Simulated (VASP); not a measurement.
A run of VASP 6.6.1 is set up as follows.

File INCAR:

```
PREC = Accurate ; ENCUT = 600
EDIFF = 1E-8 ; ISMEAR = 0
SIGMA = 0.01 ; LREAL = False
LASPH = True ; NELM = 100
ALGO = Normal ; ISIF = 3
LWAVE = False ; LCHARG = True
GGA = PS ; NBANDS = 16
IBRION = 6 ; NFREE = 2
POTIM = 0.015 ; NSW = 1
```

The input KPOINTS:

```
regular mesh
0
Gamma
  8 8 8
```

File POSCAR:

```
GaAs
1.0
    0.0000000000      2.8291964412      2.8291964412
    2.8291964412      0.0000000000      2.8291964412
    2.8291964412      2.8291964412      0.0000000000
Ga As
1 1
Direct
    0.0000000000      0.0000000000      0.0000000000
    0.7500000000      0.7500000000      0.7500000000
```

Potentials or basis: VASP PAW PBE potentials, release 64 (Ga_d, As).

The run is started by

```bash
$ cat potpaw_PBE.64/Ga_d/POTCAR potpaw_PBE.64/As/POTCAR > POTCAR
$ mpirun -np 1 vasp_std > vasp.out
```

(1) What does it give for the elastic constants C11, C12, C44?

(2) Estimate the Voigt bulk modulus.

(3) What does it give for the highest phonon frequency at Γ, LO-TO splitting left out?

## Answers

(1) 110, 50, 55 GPa.

(2) 70 GPa.

(3) 264 cm⁻¹.

Caveat: the PAW data sets were made with another functional, which shifts forces and pressure a little.

Time and hardware: the PBEsol elastic-constant run behind this (2 atoms in its input) took 13 min of wall time on one MPI rank of AMD EPYC 7R13 (Zen 3). The host was shared, so the time is rough.
